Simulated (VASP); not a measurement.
Wanted: the native input for a VASP 6.6.1 run.

| Property | Result |
| --- | --- |
| Task | single point |
| Functional | PBEsol |
| Potentials or basis | VASP PAW PBE potentials, release 64 (Sr_sv) |
| Cutoff | 520 eV |
| k mesh | 8 × 8 × 8 |
| Occupations | methfessel-paxton, width 0.025 eV |
| Spin | non-collinear spin, zero start, spin-orbit coupling |
| Starting moments | [[0.0, 0.0, 0.0]] μB |
| Dipole correction | no |
| k mesh for the DOS | 12 × 12 × 12 |
| Occupations for the DOS | tetrahedron |
| Further INCAR settings | ALGO = Normal; EDIFF = 1e-06; NBANDS = 21 |

Sr:

```
Sr
1.0
     0.00000    3.04235    3.04235
     3.04235    0.00000    3.04235
     3.04235    3.04235    0.00000
Sr
1
Direct
  0.00000 0.00000 0.00000
```

The input as run:

POSCAR

```
Sr
1.0
    0.0000000000      3.0423500000      3.0423500000
    3.0423500000      0.0000000000      3.0423500000
    3.0423500000      3.0423500000      0.0000000000
Sr
1
Direct
    0.0000000000      0.0000000000      0.0000000000
```

INCAR.step1

```
SYSTEM = Sr
PREC = Accurate
ENCUT = 520
EDIFF = 1E-6
ISMEAR = 1
SIGMA = 0.025
LREAL = .False.
LASPH = .True.
NELM = 150
ALGO = Normal
ISIF = 2
LWAVE = .False.
LCHARG = .True.
MAGMOM = 0 0 0
LSORBIT = .True.
GGA_COMPAT = .False.
LORBMOM = .True.
GGA = PS
NBANDS = 21
```

KPOINTS.step1

```
Automatic mesh
0
Gamma
  8 8 8
  0 0 0
```

INCAR.step2

```
SYSTEM = Sr
PREC = Accurate
ENCUT = 520
EDIFF = 1E-6
ISMEAR = -5
SIGMA = 0.025
LREAL = .False.
LASPH = .True.
NELM = 150
ALGO = Normal
ISIF = 2
LWAVE = .False.
LCHARG = .False.
MAGMOM = 0 0 0
LORBIT = 11
LSORBIT = .True.
GGA_COMPAT = .False.
LORBMOM = .True.
GGA = PS
NBANDS = 21
NEDOS = 2001
ICHARG = 11
```

KPOINTS.step2

```
Automatic mesh
0
Gamma
  12 12 12
  0 0 0
```

Potentials or basis: VASP PAW PBE potentials, release 64 (Sr_sv).

The run is started by

```sh
$ cat potpaw_PBE.64/Sr_sv/POTCAR > POTCAR
$ cp INCAR.step1 INCAR
$ cp KPOINTS.step1 KPOINTS
$ mpirun -np 1 vasp_ncl > vasp.out
$ cp INCAR.step2 INCAR
$ cp KPOINTS.step2 KPOINTS
$ mpirun -np 1 vasp_ncl > vasp.out
```

It gave:

The net moment is 0.00 μB per cell and the valence electrons inside the program's atomic spheres are Sr 7.90.

It took 2.3 min on 1 thread of Intel(R) Xeon(R) Platinum 8259CL CPU @ 2.50GHz (Skylake/Cascade Lake) (shared host), peak memory 0.36 GiB.
